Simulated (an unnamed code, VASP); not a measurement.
# AlNi2 in VASP and in the unnamed code

File POSCAR:

```
AlNi2
1.0
    3.9740030242      0.0000000000      0.0000000000
   -1.9870015121      3.4415875737      0.0000000000
    0.0000000000      0.0000000000      4.9042588200
Al Ni
2 4
Direct
    0.3333333333      0.6666666667      0.1898740600
    0.6666666667      0.3333333333      0.8101259400
    0.3333333333      0.6666666667      0.6851100400
    0.6666666667      0.3333333333      0.3148899600
    0.0000000000      0.0000000000      0.5000000000
    0.0000000000      0.0000000000      0.0000000000
```

The input INCAR.step1:

```
PREC = Accurate ; ENCUT = 520
ISMEAR = 0 ; SIGMA = 0.5
LREAL = False ; LASPH = True
NELM = 100 ; NBANDS = 32
GGA = PE ; ALGO = Normal
EDIFF = 1E-4 ; LWAVE = True
LCHARG = False
```

Contents of INCAR.step2:

```
PREC = Accurate ; ENCUT = 520
EDIFF = 1E-7 ; ISMEAR = 0
SIGMA = 0.5 ; LREAL = False
LASPH = True ; NELM = 100
ALGO = Normal ; ISIF = 2
LWAVE = False ; LCHARG = False
METAGGA = R2SCAN ; LMIXTAU = True
NBANDS = 32 ; ISTART = 1
```

Contents of KPOINTS:

```
regular mesh
0
Gamma
  12 12 8
```

Input for the unnamed code:

```yaml
crystal:
  lattice:
    - [3.9740030242, 0.0, 0.0]
    - [-1.9870015121, 3.4415875737, 0.0]
    - [0.0, 0.0, 4.90425882]
  atoms:
    - { symbol: Al, position: [0.3333333333, 0.6666666667, 0.18987406] }
    - { symbol: Al, position: [0.6666666667, 0.3333333333, 0.81012594] }
    - { symbol: Ni, position: [0.3333333333, 0.6666666667, 0.68511004] }
    - { symbol: Ni, position: [0.6666666667, 0.3333333333, 0.31488996] }
    - { symbol: Ni, position: [0.0, 0.0, 0.5] }
    - { symbol: Ni, position: [0.0, 0.0, 0.0] }
basis:
  ecutwfc: 500
kpoints:
  mp_grid: { grid: [12, 12, 8] }
hamiltonian:
  xc: r2scan
scf:
  occupations: { method: gaussian, width: 0.5 }
output:
  forces: true
  stress: true
  eigenvalues: true
```

Alike in both runs: task single point; functional r2SCAN; k mesh 12 × 12 × 8; occupations gaussian, width 0.5 eV; no spin polarisation.

|  | VASP | unnamed code |
| --- | --- | --- |
| version | VASP 6.6.1 | unnamed code |
| potentials or method | VASP PAW PBE potentials, release 64 (Al, Ni) | scalar-relativistic, plane waves, PAW |
| plane-wave cutoff (eV) | 520 | 500 |
| valence electrons in the cell | 46 | 78 |

```csv
,VASP,unnamed code,unnamed code less VASP
gap on the k mesh at the Fermi level (eV),none,none,-
pressure (GPa),1.3,1.3,0.00
"traceless stress, the component that is largest in VASP (GPa)",-0.49,-0.49,+0.006
rms of the force components (eV/Å),0.017,0.016,-0.0014
```

VASP's potentials were made for PBE, not for r2SCAN. Atom by atom the forces differ by 0.002 eV/Å (rms over components). A gap of «none» marks a metal or a gap that the smearing closes. With one functional, cell and mesh, what is left measures potentials, basis and numerics. VASP's potentials hold 46 valence electrons a cell and the unnamed code's 78, so a difference there can come from the potentials and not from the codes.

Cost of the runs:

|  | VASP | unnamed code |
| --- | --- | --- |
| wall time | not given | 49 s |
| run on | 1 core | 1 thread |
| processor | virtual AMD Turin | Intel Xeon Platinum 8488C (Sapphire Rapids) |
| launch command | `mpirun -np 1 vasp_std > vasp.out` | `dft run input.yaml --threads 1 --pin off --max-ram 2560MiB --backend cpu --events-out ev --progress --plain --runs-dir out` |

Each time is that of a single run on a shared host, so it is rough. A time includes anything else that the run computed. The unnamed code was a development build.
